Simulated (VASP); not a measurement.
# Si24NO46 (a cell with a defect) in VASP: a series of runs, part 2 of 4

VASP 6.6.1. Earlier steps stand in the parts before.

## 3. Single point, PBEsol, collinear spin

File INCAR:

```
SYSTEM = Si24NO46
ALGO     = Normal         ! electronic algorithm
EDIFF    = 1E-6           ! SCF threshold, eV
ENCUT    = 520            ! plane-wave cutoff, eV
GGA      = PS             ! functional
ISIF     = 2              ! what is computed and relaxed
ISMEAR   = -1             ! smearing method
ISPIN    = 2              ! spin polarisation
ISYM     = 0            
LASPH    = .TRUE.         ! aspherical terms in the spheres
LCHARG   = .FALSE.        ! write CHGCAR
LORBIT   = 11             ! projections on sites
LREAL    = Auto         
LUSENCCL = .FALSE.      
LWAVE    = .FALSE.        ! write WAVECAR
MAGMOM   = 0 0 0 0.75 0 0 0 0 0 0 0 0 0.75 0 0 0 0 0.75 0 0 0 0 0 0 0 0 0 0 0 0 0 0 0 0 0 0 0 0 0 0 0 0 0 0 0 0 0 0 0 0 0 0 0 0 0 0 0 0 0 0 0 0 0 0 0 0 0 0 0 0 0.75 ! initial moments
NBANDS   = 234            ! bands
NELM     = 150            ! most SCF steps
PREC     = Accurate       ! precision mode
SIGMA    = 0.05           ! smearing width, eV
```

File KPOINTS:

```
Automatic mesh
0
Gamma
  1 1 1
  0.25 0.25 0.25
```

File POSCAR:

```
Si24NO46
1.0
    9.9016390000      0.0000000000      0.0000000000
   -4.9508190000      8.5750710000      0.0000000000
    0.0000000000      0.0000000000     10.8858800000
Si O N
24 46 1
Direct
    0.2353950000      0.9969100000      0.1666350000
    0.2377060000      0.9938150000      0.6703280000
    0.2391840000      0.5006630000      0.1670920000
    0.2429720000      0.4706280000      0.6518660000
    0.7443530000      0.0067990000      0.1648650000
    0.7348020000      0.9997100000      0.6671570000
    0.7326140000      0.5022940000      0.1672050000
    0.7319400000      0.5025260000      0.6678730000
    0.9983330000      0.2411580000      0.3364290000
    0.9992900000      0.2352630000      0.8325690000
    0.9991310000      0.7333970000      0.3336450000
    0.9970290000      0.7363560000      0.8358630000
    0.4918560000      0.2427300000      0.3370440000
    0.5008720000      0.2343890000      0.8340710000
    0.5065460000      0.7429450000      0.3290200000
    0.4973740000      0.7243800000      0.8248480000
    0.2624350000      0.2605460000      0.0001250000
    0.2636560000      0.2835000000      0.5201270000
    0.2649800000      0.7622220000      0.9980510000
    0.2661990000      0.7536800000      0.4954480000
    0.7703680000      0.2725010000      0.9996560000
    0.7549920000      0.2645980000      0.5027080000
    0.7623330000      0.7655330000      0.0001680000
    0.7684430000      0.7696370000      0.5005620000
    0.2016800000      0.1253230000      0.1037160000
    0.2193790000      0.1320860000      0.6073360000
    0.2088880000      0.6316130000      0.1054480000
    0.2202260000      0.6022740000      0.5800700000
    0.7187660000      0.1436450000      0.1083680000
    0.7055860000      0.1337240000      0.6093710000
    0.7031890000      0.6364730000      0.1095540000
    0.7062770000      0.6380040000      0.6080850000
    0.3591380000      0.0782720000      0.2778830000
    0.3720640000      0.0692250000      0.7751880000
    0.3728620000      0.5777870000      0.2727270000
    0.3761990000      0.5600900000      0.7585520000
    0.8756970000      0.0758750000      0.2728580000
    0.8607310000      0.0717750000      0.7782800000
    0.8611270000      0.5719930000      0.2763950000
    0.8635470000      0.5754720000      0.7749170000
    0.4244560000      0.2897560000      0.9402880000
    0.4325190000      0.8069570000      0.4304190000
    0.4177890000      0.7792880000      0.9294390000
    0.9111770000      0.2960210000      0.4324100000
    0.9320290000      0.3039510000      0.9367180000
    0.9297530000      0.7954390000      0.4411930000
    0.9252160000      0.7931690000      0.9441050000
    0.1309000000      0.2261530000      0.4119560000
    0.1306900000      0.2047930000      0.8937880000
    0.1314070000      0.7024130000      0.3919750000
    0.1297030000      0.7066650000      0.8947180000
    0.6140010000      0.2023490000      0.4037690000
    0.6367120000      0.2100860000      0.8941930000
    0.6375230000      0.7142250000      0.3932070000
    0.6323210000      0.7036570000      0.8918200000
    0.0774740000      0.3703580000      0.2286930000
    0.0762890000      0.3597160000      0.7210940000
    0.0727100000      0.8608310000      0.2238610000
    0.0716760000      0.8713790000      0.7315690000
    0.5697330000      0.3653410000      0.2238240000
    0.5701300000      0.3673190000      0.7274310000
    0.5805360000      0.8719830000      0.2208800000
    0.5719650000      0.8596980000      0.7205220000
    0.2947720000      0.4227720000      0.0620840000
    0.3011180000      0.9252350000      0.0627750000
    0.2855550000      0.9020410000      0.5723950000
    0.7942870000      0.4330540000      0.0592440000
    0.7914480000      0.4287760000      0.5627430000
    0.7965430000      0.9315720000      0.0555110000
    0.8007740000      0.9333610000      0.5601330000
    0.4358320000      0.3275650000      0.4482700000
```

Potentials or basis: VASP PAW PBE potentials, release 64 (Si, O, N).

On the command line:

```
cat potpaw_PBE.64/Si/POTCAR potpaw_PBE.64/O/POTCAR potpaw_PBE.64/N/POTCAR > POTCAR
mpirun -np 1 vasp_std > vasp.out
```

It took 7.7 min on 1 × NVIDIA H100 80GB with 1 thread of AMD EPYC 7R13 (Zen 3), shared host; peak memory 2.9 GiB.

Results (log left out):

```yaml
Free_energy: -579.8365 eV
Pressure: 0.2 GPa
Largest_force: 0.080 eV/Å
Band_gap_on_the_k_mesh: 0.83 eV
Net_moment: 1.00 μB per cell
Site_moments: Si -0.00, +0.00, -0.01 (each value once); O +0.00, +0.04, -0.00, +0.02, +0.03 (each value once); N +0.53 μB
Valence_electrons_inside_the_program's_atomic_spheres: Si 1.64, 1.65, 1.61, 1.66, 1.63, 1.62 (each value once); O 5.23, 5.21, 5.22, 5.20, 5.24 (each value once); N 3.72
```

Forces on the atoms (eV/Å):
```
Si  -0.007 -0.007  0.003
Si  -0.013  0.004 -0.020
Si  -0.013 -0.002  0.004
Si   0.034 -0.044 -0.057
Si  -0.013  0.002  0.003
Si  -0.020 -0.001  0.004
Si  -0.011 -0.005 -0.003
Si  -0.018  0.004  0.009
Si   0.008 -0.008  0.005
Si  -0.001 -0.014  0.009
Si   0.008 -0.015  0.002
Si   0.004 -0.018 -0.003
Si  -0.054  0.000  0.048
Si   0.007 -0.013 -0.004
Si   0.008 -0.021 -0.010
Si  -0.005 -0.022 -0.002
Si   0.005  0.014  0.002
Si   0.020  0.056  0.016
Si   0.010  0.010  0.000
Si  -0.007  0.018  0.018
Si   0.005  0.017  0.003
Si   0.009  0.006 -0.004
Si  -0.002  0.009  0.001
Si   0.010  0.006  0.000
O   -0.020  0.007  0.011
O   -0.014  0.008  0.003
O   -0.019  0.014  0.009
O   -0.012 -0.004  0.002
O   -0.017  0.011  0.001
O   -0.013  0.012  0.010
O   -0.023  0.012  0.006
O   -0.022  0.009  0.006
O    0.014 -0.012  0.010
O    0.011 -0.012  0.011
O    0.013 -0.018  0.016
O    0.007 -0.014  0.008
O    0.013 -0.020  0.008
O    0.007 -0.019  0.011
O    0.005 -0.018  0.013
O    0.008 -0.014  0.010
O    0.012  0.009  0.012
O    0.016  0.022  0.008
O    0.010  0.003  0.004
O    0.006  0.009  0.005
O    0.019  0.008  0.008
O    0.019  0.008  0.012
O    0.017  0.008  0.011
O    0.014 -0.005  0.010
O    0.011 -0.007 -0.011
O    0.012 -0.011 -0.008
O    0.021 -0.009 -0.008
O    0.015 -0.020 -0.009
O    0.019 -0.009 -0.006
O    0.016 -0.011 -0.003
O    0.016 -0.009 -0.004
O   -0.017 -0.002 -0.011
O   -0.015  0.002 -0.016
O   -0.018 -0.004 -0.012
O   -0.027 -0.007 -0.002
O   -0.025 -0.007 -0.003
O   -0.023 -0.005 -0.010
O   -0.014 -0.002 -0.013
O   -0.019 -0.005 -0.013
O    0.004  0.016 -0.015
O    0.002  0.019 -0.016
O    0.013  0.001 -0.010
O    0.002  0.020 -0.011
O    0.003  0.018 -0.016
O    0.002  0.016 -0.017
O   -0.001  0.022 -0.012
N    0.010  0.016 -0.003
```

Stress tensor (GPa, compression positive):
```
 0.82  0.24 -0.01
 0.24 -0.36 -0.71
-0.01 -0.71  0.21
```

Levels at points of the mesh, in eV from the valence-band top:
Spin up:
```tsv
k point	band 186	band 187	band 188	band 189	band 190	band 191	band 192	band 193
(0.25, 0.25, 0.25)	-0.98	-0.76	-0.45	-0.34	5.50	5.70	5.98	6.23
```
Spin down:
```tsv
k point	band 184	band 185	band 186	band 187	band 188	band 189	band 190	band 191	band 192	band 193
(0.25, 0.25, 0.25)	-1.02	-1.00	-0.97	-0.37	-0.01	0.84	5.51	5.76	6.01	6.25
```

Caveat: the PAW data sets were made with another functional, which shifts forces and pressure a little.

## 4. Single point, PBEsol, collinear spin

File INCAR:

```
SYSTEM = Si24NO46
PREC     = Accurate       ! precision mode
ENCUT    = 520            ! plane-wave cutoff, eV
EDIFF    = 1E-6           ! SCF threshold, eV
ISMEAR   = -1             ! smearing method
SIGMA    = 0.05           ! smearing width, eV
LREAL    = Auto         
LASPH    = .True.         ! aspherical terms in the spheres
NELM     = 150            ! most SCF steps
ALGO     = Normal         ! electronic algorithm
ISIF     = 2              ! what is computed and relaxed
LWAVE    = .False.        ! write WAVECAR
LCHARG   = .True.         ! write CHGCAR
ISPIN    = 2              ! spin polarisation
MAGMOM   = 0 0 0 0.5 0 0 0 0 0 0 0 0 0.5 0 0 0 0 0.5 0 0 0 0 0 0 0 0 0 0 0 0 0 0 0 0 0 0 0 0 0 0 0 0 0 0 0 0 0 0 0 0 0 0 0 0 0 0 0 0 0 0 0 0 0 0 0 0 0 0 0 0 0.5 ! initial moments
LORBIT   = 11             ! projections on sites
GGA      = PS             ! functional
LELF     = .True.         ! ELF
LVHAR    = .True.       
NELECT   = 376.0        
ISYM     = 0            
NBANDS   = 234            ! bands
LUSENCCL = .False.
```

KPOINTS is that of step 3.

File POSCAR:

```
Si24NO46
1.0
    9.9016390000      0.0000000000      0.0000000000
   -4.9508190000      8.5750710000      0.0000000000
    0.0000000000      0.0000000000     10.8858800000
Si O N
24 46 1
Direct
    0.2317970000      0.9969490000      0.1657800000
    0.2382370000      0.9905300000      0.6736860000
    0.2401460000      0.5017340000      0.1661930000
    0.2375630000      0.4869970000      0.6663400000
    0.7414660000      0.0048540000      0.1635490000
    0.7360350000      0.9991900000      0.6660690000
    0.7366850000      0.5017540000      0.1653930000
    0.7308050000      0.5039510000      0.6697540000
    0.9911400000      0.2426300000      0.3333440000
    0.9988130000      0.2281090000      0.8340460000
    0.9986150000      0.7336140000      0.3331220000
    0.9976900000      0.7337780000      0.8378390000
    0.4931290000      0.2403710000      0.3323440000
    0.5025680000      0.2363330000      0.8347860000
    0.5073620000      0.7406360000      0.3280980000
    0.5033530000      0.7328570000      0.8298440000
    0.2650050000      0.2623740000      0.0006660000
    0.2573340000      0.2609620000      0.5091430000
    0.2658660000      0.7640880000      0.9991050000
    0.2687440000      0.7586550000      0.4923070000
    0.7724210000      0.2725110000      0.9980470000
    0.7541020000      0.2666240000      0.5048500000
    0.7655730000      0.7655650000      0.0015450000
    0.7683640000      0.7686720000      0.4999450000
    0.2013860000      0.1290450000      0.1058900000
    0.2156050000      0.1284890000      0.6097230000
    0.2109640000      0.6344840000      0.1069420000
    0.2163480000      0.6049730000      0.5803080000
    0.7171160000      0.1419200000      0.1057770000
    0.7107520000      0.1368640000      0.6111510000
    0.7040420000      0.6342860000      0.1090620000
    0.7045780000      0.6386010000      0.6089790000
    0.3563410000      0.0761140000      0.2778400000
    0.3728560000      0.0705000000      0.7764830000
    0.3720870000      0.5750530000      0.2734420000
    0.3732610000      0.5653310000      0.7669980000
    0.8709040000      0.0757020000      0.2732920000
    0.8625350000      0.0665290000      0.7774950000
    0.8620320000      0.5709560000      0.2767560000
    0.8618630000      0.5740750000      0.7772490000
    0.4274600000      0.2903000000      0.9428970000
    0.4346350000      0.8040090000      0.4320950000
    0.4231400000      0.7869040000      0.9333980000
    0.9077830000      0.3013110000      0.4288120000
    0.9340240000      0.3010210000      0.9354940000
    0.9308000000      0.7941010000      0.4429760000
    0.9290330000      0.7931290000      0.9464800000
    0.1201770000      0.2242490000      0.4149590000
    0.1359570000      0.2050280000      0.8912310000
    0.1346360000      0.7059850000      0.3894300000
    0.1325200000      0.7039120000      0.8929960000
    0.6080300000      0.2008990000      0.4098800000
    0.6408620000      0.2135260000      0.8911870000
    0.6393960000      0.7127960000      0.3910550000
    0.6360730000      0.7062260000      0.8921530000
    0.0779480000      0.3699680000      0.2268730000
    0.0738070000      0.3520370000      0.7179290000
    0.0693670000      0.8620030000      0.2238370000
    0.0720590000      0.8678480000      0.7322830000
    0.5738770000      0.3606370000      0.2196390000
    0.5669620000      0.3682060000      0.7269180000
    0.5778570000      0.8696200000      0.2196100000
    0.5722370000      0.8607790000      0.7204690000
    0.2949350000      0.4252730000      0.0594460000
    0.2969210000      0.9265240000      0.0609940000
    0.2886860000      0.9052710000      0.5717790000
    0.8011120000      0.4346200000      0.0579360000
    0.7904140000      0.4305500000      0.5642810000
    0.7984380000      0.9312170000      0.0564810000
    0.7998180000      0.9330700000      0.5577760000
    0.4307530000      0.3280590000      0.4386520000
```

On the command line:

```
cat potpaw_PBE.64/Si/POTCAR potpaw_PBE.64/O/POTCAR potpaw_PBE.64/N/POTCAR > POTCAR
mpirun -np 1 vasp_std > vasp.out
```

Wall time 15 min (1 × NVIDIA H100 80GB with 1 thread of AMD EPYC 7R13 (Zen 3), shared host); peak memory 3 GiB.

It converged, with:

```yaml
Free_energy: -581.1217 eV
Largest_force: 1.796 eV/Å
Net_moment: 0.00 μB per cell
Valence_electrons_inside_the_program's_atomic_spheres: Si 1.64, 1.63, 1.62, 1.65 (each value once); O 5.22, 5.20, 5.21, 5.19, 5.24, 5.23 (each value once); N 3.72
```

Forces in eV/Å, atoms in the order of the input:
```
Si  -0.033  0.048  0.061
Si  -0.043  0.184 -0.017
Si   0.063 -0.009  0.112
Si  -0.154  0.327  0.161
Si  -0.009 -0.010  0.047
Si  -0.034  0.017 -0.081
Si  -0.135 -0.192  0.113
Si  -0.087 -0.085 -0.096
Si   0.079 -0.016  0.074
Si   0.021 -0.243  0.188
Si  -0.052 -0.048 -0.029
Si  -0.036 -0.019 -0.003
Si  -0.673  0.710  0.438
Si  -0.001  0.021 -0.056
Si   0.041 -0.126 -0.046
Si   0.114  0.131  0.057
Si   0.069  0.023  0.099
Si   1.423  0.129 -1.088
Si  -0.036  0.014  0.077
Si  -0.004  0.165 -0.194
Si  -0.119  0.047  0.076
Si  -0.169 -0.001 -0.105
Si   0.023 -0.017  0.072
Si   0.001 -0.042 -0.034
O   -0.035  0.000 -0.030
O   -0.265 -0.114  0.291
O   -0.036  0.033 -0.036
O    0.043 -0.123  0.060
O    0.000  0.018 -0.023
O    0.028 -0.024  0.057
O   -0.031  0.065 -0.040
O   -0.022  0.046  0.028
O    0.013 -0.157 -0.011
O    0.012 -0.034  0.022
O   -0.046  0.051 -0.030
O   -0.030 -0.148 -0.064
O    0.001 -0.041 -0.018
O    0.026  0.031  0.025
O    0.050  0.031  0.023
O    0.040  0.004  0.025
O   -0.005  0.003 -0.002
O   -0.026  0.004  0.070
O    0.030 -0.027 -0.046
O    0.010  0.029  0.030
O    0.089  0.041 -0.074
O    0.033  0.019  0.021
O    0.022  0.015 -0.002
O   -0.401 -0.102  0.070
O   -0.034  0.017 -0.071
O    0.052 -0.018  0.042
O    0.039 -0.021 -0.030
O    0.256 -0.098 -0.016
O    0.054 -0.020  0.001
O    0.021  0.029  0.014
O   -0.019 -0.018 -0.040
O   -0.025 -0.002 -0.037
O    0.070  0.042 -0.183
O   -0.011 -0.005 -0.018
O   -0.018 -0.017 -0.005
O    0.213  0.103 -0.264
O   -0.009 -0.002  0.071
O   -0.017  0.020 -0.029
O   -0.042 -0.051  0.007
O   -0.012  0.006 -0.064
O    0.023  0.002 -0.037
O    0.018 -0.076  0.000
O    0.065  0.010 -0.081
O    0.051  0.046  0.031
O    0.001  0.023 -0.038
O   -0.009  0.040  0.022
N   -0.414 -0.634  0.552
```

Levels at points of the mesh, in eV from the Fermi level:
Spin up:
| k point | band 186 | band 187 | band 188 | band 189 | band 190 | band 191 |
| --- | --- | --- | --- | --- | --- | --- |
| (0.25, 0.25, 0.25) | -0.96 | -0.49 | -0.05 | 0.05 | 4.96 | 5.74 |
Spin down:
```csv
k point,band 184,band 185,band 186,band 187,band 188,band 189,band 190,band 191,band 192,band 193
"(0.25, 0.25, 0.25)",-1.01,-0.99,-0.96,-0.49,-0.05,0.05,4.96,5.74,6.09,6.19
```

Caveat: the cell carries a net charge on a neutralising background, which shifts energy and pressure; the cell is charged against a uniform background, so pressure and absolute levels hang on convention; the PAW data sets were made with another functional, which shifts forces and pressure a little.

(Part 2 of 4 ends here.)
